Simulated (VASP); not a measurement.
# PbF2 (Immm) in VASP: a series of runs, part 2 of 2

VASP 6.6.1. The steps go on from the part before.

### 4 Single point, r2SCAN (strain +0.0375 x Voigt [0, 0, 0, 0, 1, 0])

POSCAR reads:

```
PbF2
1.0
    0.0556846875      2.9698500000      2.9698500000
    3.0255346875      0.0000000000      3.0255346875
    2.9698500000      2.9698500000      0.0556846875
Pb F
1 2
Direct
    0.0000000000      0.0000000000      0.0000000000
    0.2500000000      0.2500000000      0.2500000000
    0.7500000000      0.7500000000      0.7500000000
```

INCAR.step1 reads:

```
SYSTEM = PbF2
ALGO = Normal ; EDIFF = 1E-4
ENCUT = 520 ; GGA = PE
ISMEAR = 0 ; LASPH = .True.
LCHARG = .False. ; LREAL = .False.
LWAVE = .True. ; NBANDS = 21
NELM = 80 ; PREC = Accurate
SIGMA = 0.05
```

INCAR.step2 reads:

```
SYSTEM = PbF2
ALGO = Normal ; EDIFF = 1E-6
ENCUT = 520 ; ISIF = 2
ISMEAR = 0 ; ISTART = 1
LASPH = .True. ; LCHARG = .True.
LELF = .True. ; LMIXTAU = .True.
LREAL = .False. ; LVHAR = .True.
LWAVE = .False. ; METAGGA = R2SCAN
NBANDS = 21 ; NELM = 80
PREC = Accurate ; SIGMA = 0.05
```

KPOINTS reads:

```
k-points
0
Gamma
  8 8 8
  0 0 0
```

Potentials or basis: VASP PAW PBE potentials, release 64 (Pb_d, F).

The run is started by

```bash
cat potpaw_PBE.64/Pb_d/POTCAR potpaw_PBE.64/F/POTCAR > POTCAR
cp INCAR.step1 INCAR
mpirun -np 1 vasp_std > vasp.out
cp INCAR.step2 INCAR
mpirun -np 1 vasp_std > vasp.out
```

OUTCAR:

```text
SYSTEM = PbF2
   EDIFF = 1E-6
   ENCUT = 520
   ISIF = 2
   ISMEAR = 0
   ISTART = 1
   LASPH = .True.
   LREAL = .False.
   METAGGA = R2SCAN
   NELM = 80
   PREC = Accurate

 ion  position               nearest neighbor table
   1  0.000  0.000  0.000-   3 2.54   3 2.54   2 2.54   2 2.54   3 2.60   3 2.60   2 2.60   2 2.60

   2  0.250  0.250  0.250-   1 2.54   1 2.54   1 2.60   1 2.60
   3  0.750  0.750  0.750-   1 2.54   1 2.54   1 2.60   1 2.60

  LATTYP: Found a body centered orthorhombic cell.
 ALAT       =     4.1212521079
[... 771 lines left out ...]

  FORCE on cell =-STRESS in cart. coord.  units (eV):
  Direction    XX          YY          ZZ          XY          YZ          ZX
  --------------------------------------------------------------------------------------
  -------------------------------------------------------------------------------------
  Total       -0.2141973     -0.2101555     -0.2141973     -0.0000000      0.0000000     -0.4086861
  in kB       -6.5530550     -6.4294002     -6.5530550     -0.0000000      0.0000000    -12.5031560
  external PRESSURE =      -6.5118367 kB  Pullay stress =       0.0000000 kB

 VOLUME and BASIS-vectors are now :
 -----------------------------------------------------------------------------
  energy-cutoff  :      520.00
  volume of cell :       52.37
      direct lattice vectors                 reciprocal lattice vectors
     0.055684688  2.969850000  2.969850000    -0.171575716  0.168358671  0.171575716
     3.025534687  0.000000000  3.025534687     0.165260045 -0.168358671  0.165260045
     2.969850000  2.969850000  0.055684688     0.171575716  0.168358671 -0.171575716

 POSITION                                       TOTAL-FORCE (eV/Angst)
 -----------------------------------------------------------------------------------
      0.00000      0.00000      0.00000         0.000000     -0.000000     -0.000000
      1.51277      1.48493      1.51277        -0.000000     -0.100412     -0.000000
      4.53830      4.45477      4.53830         0.000000      0.100412      0.000000
 -----------------------------------------------------------------------------------
    total drift:                                0.000000     -0.000000      0.000000

  FREE ENERGIE OF THE ION-ELECTRON SYSTEM (eV)
  ---------------------------------------------------
  free  energy   TOTEN  =       -70.1537818677 eV

  energy  without entropy=      -70.1537818677  energy(sigma->0) =      -70.15378187
```

OUTCAR.step1:

```text
SYSTEM = PbF2
   EDIFF = 1E-4
   ENCUT = 520
   GGA = PE
   ISMEAR = 0
   LASPH = .True.
   LREAL = .False.
   NELM = 80
[... 801 lines left out ...]
      0.00000      0.00000      0.00000        -0.000000      0.000000      0.000000
      1.51277      1.48493      1.51277        -0.000000     -0.106794     -0.000000
      4.53830      4.45477      4.53830         0.000000      0.106794      0.000000
 -----------------------------------------------------------------------------------
    total drift:                                0.000000     -0.000000      0.000000

  FREE ENERGIE OF THE ION-ELECTRON SYSTEM (eV)
  ---------------------------------------------------
  free  energy   TOTEN  =       -14.3314265228 eV

  energy  without entropy=      -14.3314265228  energy(sigma->0) =      -14.33142652
```

OSZICAR.step1:

```text
N       E                     dE             d eps       ncg     rms          rms(c)
DAV:   1     0.302290602654E+03    0.30229E+03   -0.14672E+04  4016   0.152E+03
DAV:   2     0.112560659461E+02   -0.29103E+03   -0.27338E+03  4289   0.425E+02
DAV:   3    -0.154939262163E+02   -0.26750E+02   -0.26436E+02  4708   0.139E+02
DAV:   4    -0.162523949633E+02   -0.75847E+00   -0.75796E+00  4622   0.248E+01
DAV:   5    -0.162779491254E+02   -0.25554E-01   -0.25552E-01  5107   0.467E+00    0.801E+00
DAV:   6    -0.143373389202E+02    0.19406E+01   -0.87668E+00  5363   0.232E+01    0.266E+00
DAV:   7    -0.143366540450E+02    0.68488E-03   -0.46227E-01  4190   0.408E+00    0.157E+00
DAV:   8    -0.143338796541E+02    0.27744E-02   -0.10532E-01  4245   0.355E+00    0.558E-01
DAV:   9    -0.143302888297E+02    0.35908E-02   -0.20501E-02  5291   0.108E+00    0.103E-01
DAV:  10    -0.143314441727E+02   -0.11553E-02   -0.15940E-03  4155   0.344E-01    0.341E-02
DAV:  11    -0.143314265228E+02    0.17650E-04   -0.12964E-04  3845   0.991E-02
   1 F= -.14331427E+02 E0= -.14331427E+02  d E =-.196873E-15
```

Wall time 2 min (1 thread of Intel Xeon 6975P-C (Granite Rapids), shared host); peak memory 0.24 GiB.

What came out:

| Item | Value |
| --- | --- |
| Free energy | -70.1538 eV |
| Pressure | -0.7 GPa |
| Largest force | 0.100 eV/Å |
| Band gap on the k mesh | 4.92 eV (least direct gap 5.07 eV) |

Forces on the atoms (eV/Å):
```
Pb   0.000  0.000  0.000
F    0.000 -0.100  0.000
F    0.000  0.100  0.000
```

Stress tensor (GPa, compression positive):
```
-0.66  0.00 -1.25
 0.00 -0.64  0.00
-1.25  0.00 -0.66
```

Caveat: the cell differs from its parent crystal (strain +0.0375 x Voigt [0, 0, 0, 0, 1, 0]); the PAW data sets were made with another functional, which shifts forces and pressure a little; spin-orbit coupling is left out, which moves the levels of the heavy elements.

### 5 Overview

| cell | gap on the mesh (eV) | pressure (GPa) | largest force (eV/Å) |
| --- | --- | --- | --- |
| a = 4.201, b = 4.095 Å, angles 60.8, 61.7, 60.8°, 3 atoms | 4.91 | -0.5 | 0.14 |
| a = 4.200, b = 4.253 Å, angles 59.6, 59.2, 59.6°, 3 atoms | 4.93 | -0.7 | 0.07 |
| a = 4.200, b = 4.279 Å, angles 59.4, 58.8, 59.4°, 3 atoms | 4.92 | -0.7 | 0.10 |

Alike in all rows: task single point; level r2SCAN; potentials or basis VASP PAW PBE potentials, release 64 (Pb_d, F); no spin polarisation; k mesh 8 × 8 × 8; cutoff (eV) 520; smearing gaussian 0.05 eV.

Caveats: the PAW data sets were made with another functional, which shifts forces and pressure a little; spin-orbit coupling is left out, which moves the levels of the heavy elements.

Total energies depend on the potentials used, so only differences within one code and one set of settings carry meaning.
